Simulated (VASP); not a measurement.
AlNi3: single point with LDA

AlNi3:

```xyz
4
Lattice="0.0000 2.7677 2.7677 2.7677 0.0000 2.7677 2.7677 2.7677 0.0000" Properties=species:S:1:pos:R:3 pbc="T T T"
Al    2.7677    2.7677    2.7677
Ni    1.3839    1.3839    1.3839
Ni    0.0000    0.0000    0.0000
Ni    4.1516    4.1516    4.1516
```

```
Program             : VASP 6.6.1
Task                : single point
Functional          : LDA
Potentials or basis : VASP PAW LDA potentials, release 64 (Al, Ni)
Cutoff              : 520 eV
k mesh              : 14 × 14 × 14
Occupations         : gaussian, width 0.15 eV
Spin                : collinear spin, ferromagnetic start
Starting moments    : [0.0, 1.0, 1.0, 1.0] μB
Fixed moment        : 3 μB
```

| Property | Result |
| --- | --- |
| Pressure | 7.7 GPa |
| Net moment | 3.00 μB per cell |
| Site moments | Al +0.06; Ni +0.87, +1.00 (each value once) μB |
| Valence electrons inside the program's atomic spheres | Al 0.87; Ni 9.52, 9.45 (each value once) |

Wall time 7.7 min on 1 thread of Intel Xeon 8259CL, on a shared host, peak memory 0.29 GiB.

Caveat: the cell stands under pressure; the total moment is fixed, so each spin has its own Fermi level and the state may be an excited one.
